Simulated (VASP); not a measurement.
Ga35N35F (a cell with a defect): single point with PBE

System: Ga35N35F (a cell with a defect).

```
Ga N F
1.0
     9.65586    0.00000    0.00000
    -4.82793    8.36222    0.00000
     0.00000    0.00000   10.48707
Ga N F
35 35 1
Direct
  0.22425 0.11107 0.24870
  0.10020 0.20088 0.50660
  0.22434 0.11118 0.75150
  0.11047 0.22077 0.99808
  0.22413 0.44495 0.22845
  0.10035 0.56713 0.50659
  0.22610 0.44638 0.74857
  0.11074 0.55699 0.99810
  0.22423 0.77943 0.24889
  0.10995 0.88886 0.50067
  0.22439 0.77997 0.75157
  0.11105 0.88920 0.00037
  0.55584 0.11059 0.25015
  0.44329 0.22440 0.50317
  0.55646 0.11153 0.75096
  0.44515 0.22219 0.99972
  0.55713 0.44351 0.25123
  0.55727 0.44528 0.74804
  0.44779 0.55700 0.99590
  0.55652 0.77814 0.25145
  0.44318 0.88681 0.50317
  0.55701 0.77815 0.74843
  0.44539 0.88985 0.00001
  0.88780 0.10998 0.25019
  0.77652 0.22221 0.50106
  0.88788 0.11098 0.75132
  0.77788 0.22257 0.00075
  0.88823 0.44403 0.24985
  0.77402 0.55694 0.50133
  0.88793 0.44337 0.75125
  0.77908 0.55674 0.00005
  0.88933 0.77772 0.24995
  0.77427 0.88570 0.50154
  0.88957 0.77812 0.75078
  0.77875 0.88951 0.00009
  0.22281 0.11196 0.43781
  0.11108 0.22093 0.18898
  0.22245 0.11123 0.93868
  0.11217 0.22325 0.68888
  0.11159 0.55627 0.18895
  0.22208 0.44458 0.94020
  0.11231 0.55568 0.68874
  0.22256 0.77847 0.43792
  0.11179 0.88900 0.18890
  0.22272 0.77875 0.93885
  0.11207 0.88936 0.68838
  0.55481 0.11129 0.43874
  0.44458 0.22118 0.18727
  0.55641 0.11175 0.93874
  0.44505 0.22189 0.68958
  0.56444 0.43257 0.43341
  0.44723 0.55614 0.18866
  0.55738 0.44408 0.93861
  0.44720 0.55702 0.70432
  0.56414 0.79955 0.43404
  0.44498 0.88893 0.18802
  0.55708 0.77993 0.93954
  0.44515 0.88979 0.68977
  0.88939 0.11304 0.43877
  0.77845 0.22228 0.18922
  0.88912 0.11173 0.93881
  0.77840 0.22246 0.68866
  0.88918 0.44421 0.43840
  0.77972 0.55641 0.18770
  0.88937 0.44462 0.93873
  0.78015 0.55635 0.68870
  0.88881 0.77837 0.43864
  0.77874 0.88877 0.18824
  0.88968 0.77858 0.93858
  0.77985 0.89024 0.68902
  0.19879 0.43322 0.43148
```

| Item | Value |
| --- | --- |
| Program | VASP 6.6.1 |
| Task | single point |
| Functional | PBE |
| Potentials or basis | VASP PAW PBE potentials, release 64 (Ga_d, N, F) |
| Cutoff | 520 eV |
| k mesh | 1 × 1 × 1, shifted |
| Occupations | gaussian, width 0.01 eV |
| Spin | no spin polarisation |
| Dipole correction | no |
| Charge | 1 |
| Further INCAR settings | LREAL = Auto; ALGO = Normal; EDIFF = 1e-06; NBANDS = 360; NELECT = 636.0 |

```json
{"Largest force": "0.098 eV/Å"}
```

Forces in eV/Å, atoms in the order of the input:
```
Ga  -0.012 -0.023  0.018
Ga   0.057 -0.023  0.005
Ga  -0.006 -0.012  0.007
Ga   0.000 -0.014 -0.008
Ga  -0.003 -0.006 -0.034
Ga  -0.036  0.005 -0.001
Ga  -0.027 -0.006 -0.018
Ga  -0.006  0.005 -0.010
Ga  -0.016  0.004 -0.001
Ga  -0.007 -0.007 -0.010
Ga  -0.004  0.001  0.011
Ga   0.008 -0.008  0.009
Ga  -0.021  0.028  0.020
Ga   0.035 -0.001 -0.045
Ga   0.008  0.001 -0.004
Ga   0.005  0.011 -0.012
Ga  -0.028  0.019 -0.034
Ga   0.008  0.009 -0.009
Ga   0.004  0.013  0.020
Ga  -0.013  0.017  0.058
Ga   0.010  0.010 -0.007
Ga  -0.009  0.070  0.001
Ga  -0.017  0.009  0.021
Ga  -0.030 -0.013 -0.013
Ga  -0.026  0.002 -0.010
Ga  -0.016  0.011  0.007
Ga   0.006 -0.004  0.002
Ga  -0.030 -0.012  0.018
Ga   0.022 -0.033 -0.018
Ga   0.000  0.010 -0.003
Ga   0.004 -0.015 -0.025
Ga  -0.022  0.010 -0.002
Ga  -0.014 -0.058 -0.021
Ga  -0.002  0.000 -0.007
Ga   0.017 -0.010  0.032
N   -0.015  0.013  0.004
N   -0.003  0.033  0.007
N    0.019 -0.002  0.004
N    0.007  0.012 -0.005
N    0.001  0.011  0.014
N    0.016 -0.003 -0.017
N    0.002  0.003  0.015
N    0.032 -0.009 -0.005
N   -0.008  0.001 -0.001
N    0.006 -0.016 -0.001
N   -0.006  0.014  0.003
N    0.018  0.000  0.000
N    0.009  0.033  0.037
N    0.012 -0.020 -0.007
N   -0.011  0.010  0.022
N    0.037 -0.069  0.059
N   -0.018 -0.010 -0.004
N   -0.003 -0.007  0.043
N    0.013 -0.041 -0.004
N    0.028  0.033 -0.025
N   -0.039 -0.005 -0.044
N    0.008 -0.019 -0.062
N   -0.010 -0.005  0.017
N    0.009 -0.008 -0.028
N    0.000  0.003 -0.008
N    0.007 -0.001 -0.002
N   -0.010  0.005  0.008
N    0.040  0.008  0.015
N   -0.039 -0.019  0.026
N    0.000  0.007  0.000
N   -0.023  0.003  0.013
N    0.011  0.022  0.007
N    0.027  0.032 -0.023
N    0.011 -0.009 -0.009
N   -0.003  0.004 -0.003
F    0.034  0.008  0.018
```

Levels at points of the mesh, in eV from the Fermi level:
```csv
k point,band 314,band 315,band 316,band 317,band 318,band 319,band 320,band 321,band 322,band 323
"(0.25, 0.25, 0.25)",-0.64,-0.60,-0.44,-0.40,-0.06,0.11,3.03,3.72,3.91,3.99
```

Wall time 2.1 h on 1 thread of Intel(R) Xeon(R) Platinum 8175M CPU @ 2.50GHz (Skylake/Cascade Lake) (shared host), peak memory 1.6 GiB.

Caveat: the cell carries a net charge on a neutralising background, which shifts energy and pressure; the cell is charged against a uniform background, so pressure and absolute levels hang on convention.
